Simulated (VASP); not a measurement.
Wanted: the native input for a VASP 6.6.1 run.

```
Task                   : single point
Functional             : PBE
Dispersion             : D3(BJ)
Potentials or basis    : VASP PAW PBE potentials, release 64 (Se, Pt, S)
Cutoff                 : 400 eV
k mesh                 : 9 × 9 × 1
Occupations            : gaussian, width 0.05 eV
Spin                   : collinear spin
Starting moments       : [0.0, 0.0, 0.0, 2.0] μB
Dipole correction      : yes
Further INCAR settings : ALGO = Normal; EDIFF = 1e-06; NBANDS = 26; NELMDL = -8
```

The structure of PtSe2S lies in POSCAR:

```
PtSe2S
1.0
    3.7070357926      0.0000000000      0.0000000000
   -1.8535178963      3.2103871691      0.0000000000
    0.0000000000      0.0000000000     19.6490807299
Se Pt S
2 1 1
Direct
    0.6666666667      0.3333333333      0.2035718645
    0.3333333333      0.6666666667      0.3383914404
    0.0000000000      0.0000000000      0.2709816524
    0.4444444444      0.5555555556      0.5424722345
```

The input as run:

INCAR

```
SYSTEM = PtSe2S
PREC = Accurate
ENCUT = 400
EDIFF = 1E-6
ISMEAR = 0
SIGMA = 0.05
LREAL = .FALSE.
LASPH = .TRUE.
NELM = 200
ALGO = Normal
ISIF = 2
LWAVE = .FALSE.
LCHARG = .FALSE.
ISPIN = 2
MAGMOM = 0 0 0 2
LORBIT = 11
LMAXMIX = 4
LDIPOL = .TRUE.
IDIPOL = 3
DIPOL = 0.5 0.5 0.339
GGA = PE
IVDW = 12
NBANDS = 26
GGA_COMPAT = .FALSE.
NELMDL = -8
```

KPOINTS

```
regular mesh
0
G
  9 9 1
  0 0 0
```

Potentials or basis: VASP PAW PBE potentials, release 64 (Se, Pt, S).

The run is started by

```bash
$ cat potpaw_PBE.64/Se/POTCAR potpaw_PBE.64/Pt/POTCAR potpaw_PBE.64/S/POTCAR > POTCAR
$ mpirun -np 1 vasp_std > vasp.out
```

Results of the run:

```json
{
  "Largest force": "0.119 eV/Å",
  "Band gap on the k mesh": "zero (filled and empty bands overlap)",
  "Net moment": "2.00 μB per cell",
  "Site moments": "Se +0.01; Pt +0.01; S +1.18 μB",
  "Valence electrons inside the program's atomic spheres": "Se 3.78; Pt 9.37; S 3.47",
  "Dispersion energy per atom": "-0.265 eV"
}
```

Caveat: spin-orbit coupling is left out, which moves the levels of the heavy elements.

It took 11 min on 1 thread of Oxide Virtual Turin-like Processor (shared host), peak memory 0.39 GiB.
